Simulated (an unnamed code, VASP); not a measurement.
CoO: VASP beside the unnamed code

```xyz
4
Lattice="0.0000 3.0160 0.0000 3.0160 0.0000 0.0000 3.0160 3.0160 -4.2145" Properties=species:S:1:pos:R:3 pbc="T T T"
Co    0.0000    0.0000    0.0000
Co    1.5080    1.5080   -2.1073
O     3.0160    3.0160   -2.1073
O     1.5080    1.5080    0.0000
```

Alike in both runs: task single point; functional PBEsol; k mesh 8 × 8 × 8; occupations gaussian, width 0.05 eV; collinear spin; Hubbard terms Co d U = 7.0 eV.

|  | VASP | unnamed code |
| --- | --- | --- |
| version | VASP 6.6.1 | unnamed code |
| potentials or method | VASP PAW PBE potentials, release 64 (Co_sv, O) | scalar-relativistic, plane waves, PAW |
| plane-wave cutoff (eV) | 700 | 420 |
| valence electrons in the cell | 46 | 46 |

|  | VASP | unnamed code | unnamed code less VASP |
| --- | --- | --- | --- |
| pressure (GPa) | 1.2 | -0.4 | -1.57 |
| net moment per atom (μB) | 0.00 | 0.00 | 0.000 |
| size of the moment on the site where the two differ most (μB) | 2.76 | 2.50 | -0.263 |

VASP's potentials were made for PBE, not for PBEsol. Site moments also hang on the region over which each program counts them. The programs project onto different local orbitals, so the same U acts differently, and such runs can settle in different states. The unnamed code's warnings: filled band counts differ across k points.

Run times:

|  | VASP | unnamed code |
| --- | --- | --- |
| wall time | not given | 12 s |
| run on | 1 core | 2 threads |
| processor | Intel Xeon Platinum 8375C (Ice Lake) | Arm Neoverse V1 |
| launch command | `mpirun -np 1 vasp_std > vasp.out` | `dft run input.yaml --threads 2 --pin off --max-ram 3072MiB --backend cpu --events-out ev --progress --plain --runs-dir out` |

Each run was timed once on a shared host, so it is rough. A time includes anything else that the run computed. The unnamed code was a development build. These times show the scale of the cost.
